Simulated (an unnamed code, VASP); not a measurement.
Ca in VASP and in the unnamed code

```xyz
1
Lattice="0.0000 2.6715 2.6715 2.6715 0.0000 2.6715 2.6715 2.6715 0.0000" Properties=species:S:1:pos:R:3 pbc="T T T"
Ca    0.0000    0.0000    0.0000
```

Alike in both runs: task single point; functional LDA; k mesh 10 × 10 × 10; no spin polarisation.

|  | VASP | unnamed code |
| --- | --- | --- |
| version | VASP 6.6.1 | unnamed code |
| potentials or method | VASP PAW LDA potentials, release 64 (Ca_sv), cutoff 520 eV | plane waves (420 eV) with PAW, scalar-relativistic |
| occupations | methfessel-paxton of order 1, width 0.1 eV | cold, width 0.1 eV |
| valence electrons in the cell | 10 | 10 |

```tsv
	VASP	unnamed code	unnamed code less VASP
pressure (GPa)	-0.1	0.0	+0.02
```

LDA's correlation is that of Perdew and Zunger in VASP and of Perdew and Wang (1992) in the unnamed code.

Cost of the runs:

|  | VASP | unnamed code |
| --- | --- | --- |
| wall time | not given | 0.29 s |
| run on | 1 core | 2 threads |
| processor | Intel Xeon Platinum 8259CL (Skylake/Cascade Lake) | Intel Xeon 6975P-C (Granite Rapids) |
| launch command | `mpirun -np 1 vasp_std > vasp.out` | `dft run input.yaml --threads 2 --pin off --max-ram 5120MiB --backend cpu --events-out ev --progress --plain --runs-dir out` |

Each time is that of a single run on a host shared with other jobs, which can slow it. A run may also have computed things that aren't shown. The unnamed code was a development build. These times show the scale of the cost.
